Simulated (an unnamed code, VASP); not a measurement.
## P: VASP beside the unnamed code

Contents of POSCAR:

```
P
1.0
    3.1852158884      0.0000000000      0.0000000000
    0.0000000000     33.8113200603      0.0000000000
    0.0000000000      0.0000000000      4.4931221687
P
4
Direct
    0.0000000000      0.9702614300      0.5921507200
    0.0000000000      0.0297385700      0.4078492800
    0.5000000000      0.0297385700      0.0921507200
    0.5000000000      0.9702614300      0.9078492800
```

The input INCAR.step1:

```
SYSTEM = P
  ALGO = Normal
  EDIFF = 1E-4
  ENCUT = 520
  GGA = PE
  ISMEAR = 0
  LASPH = .True.
  LCHARG = .False.
  LREAL = .False.
  LWAVE = .True.
  NBANDS = 18
  NELM = 60
  PREC = Accurate
  SIGMA = 0.05
```

File INCAR.step2:

```
SYSTEM = P
  ALGO = Normal
  EDIFF = 1E-7
  ENCUT = 520
  ISIF = 2
  ISMEAR = 0
  ISTART = 1
  LASPH = .True.
  LCHARG = .False.
  LMIXTAU = .True.
  LREAL = .False.
  LWAVE = .False.
  METAGGA = R2SCAN
  NBANDS = 18
  NELM = 60
  PREC = Accurate
  SIGMA = 0.05
```

The input KPOINTS:

```
k-points
0
Gamma
  8 1 6
  0 0 0
```

Input for the unnamed code:

```yaml
crystal:
  lattice:
    - [3.1852158884, 0.0, 0.0]
    - [0.0, 33.8113200603, 0.0]
    - [0.0, 0.0, 4.4931221687]
  atoms:
    - { symbol: P, position: [0.0, 0.97026143, 0.59215072] }
    - { symbol: P, position: [0.0, 0.02973857, 0.40784928] }
    - { symbol: P, position: [0.5, 0.02973857, 0.09215072] }
    - { symbol: P, position: [0.5, 0.97026143, 0.90784928] }
basis:
  ecutwfc: 500
kpoints:
  mp_grid: { grid: [8, 1, 6] }
hamiltonian:
  xc: r2scan
scf:
  occupations: { method: gaussian, width: 0.05 }
output:
  forces: true
  stress: true
  eigenvalues: true
```

Change from the starting cell: strain -0.030 along x and y, -0.030 along z, atoms carried along.

Alike in both runs: task single point; functional r2SCAN; k mesh 8 × 1 × 6; occupations gaussian, width 0.05 eV; no spin polarisation.

```csv
,VASP,unnamed code
version,VASP 6.6.1,unnamed code
potentials or method,"VASP PAW PBE potentials, release 64 (P)","scalar-relativistic, plane waves, PAW"
plane-wave cutoff (eV),520,500
valence electrons in the cell,20,20
```

VASP gave:

```
gap on the k mesh at the Fermi level (eV) : 1.04
least direct gap on the mesh (eV)         : 1.08
rms of the force components (eV/Å)        : 0.512
```

**Question.** Estimate the unnamed code's values.

**Answer.** gap on the k mesh at the Fermi level (eV): 1.01; least direct gap on the mesh (eV): 1.05; rms of the force components (eV/Å): 0.582.

VASP's potentials were made for PBE, not for r2SCAN. Atom by atom the forces differ by 0.072 eV/Å (rms over components). With one functional, cell and mesh, what is left measures potentials, basis and numerics.

Run times:

|  | VASP | unnamed code |
| --- | --- | --- |
| wall time | not given | 59 s |
| run on | 1 core | 1 thread |
| processor | Intel Xeon 6975P-C (Granite Rapids) | Intel Xeon at 2.5 GHz (Skylake/Cascade Lake) |
| launch command | `mpirun -np 1 vasp_std > vasp.out` | `dft run input.yaml --threads 1 --pin off --max-ram 2560MiB --backend cpu --events-out ev --progress --plain --runs-dir out` |

Each time is that of a single run on a shared host, so it is rough. A time includes anything else that the run computed. The unnamed code was a development build. These times show the scale of the cost.
